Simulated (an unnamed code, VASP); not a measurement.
Two plane-wave programs on AlN

```
Al N
1.0
     3.11300    0.00000    0.00000
    -1.55650    2.69594    0.00000
     0.00000    0.00000    4.98100
Al N
2 2
Cartesian
  0.0000 1.7973 0.0000
  1.5565 0.8986 2.4905
  0.0000 1.7973 1.8928
  1.5565 0.8986 4.3833
```

Alike in both runs: task relaxation of the atoms; functional r2SCAN; k mesh 12 × 12 × 6; occupations gaussian, width 0.02 eV; no spin polarisation.

```csv
,VASP,unnamed code
version,VASP 6.6.1,unnamed code
potentials or method,"VASP PAW PBE potentials, release 64 (Al, N)","scalar-relativistic, plane waves, PAW"
plane-wave cutoff (eV),520,500
valence electrons in the cell,16,16
```

The unnamed code gave:

```
gap on the k mesh at the Fermi level, each at its own relaxed structure (eV) : 4.83
```

Problem. Estimate VASP's values.

Solution. gap on the k mesh at the Fermi level, each at its own relaxed structure (eV): 4.87.

VASP's potentials were made for PBE, not for r2SCAN. The unnamed code's warnings: stress scf threshold loose.

How long it took:

|  | VASP | unnamed code |
| --- | --- | --- |
| wall time | not given | 12 s |
| run on | 1 core | 1 thread |
| processor | Intel Xeon 8481C | AMD EPYC 9R45 (Zen 5) |
| launch command | `mpirun -np 1 vasp_std > vasp.out` | `dft run input.yaml --threads 1 --pin off --max-ram 2560MiB --backend cpu --events-out ev --progress --plain --runs-dir out` |

Each time is that of a single run on a shared host, so it is rough. The unnamed code's time covers its whole relaxation, of 4 steps. The unnamed code was a development build. These times show the scale of the cost.
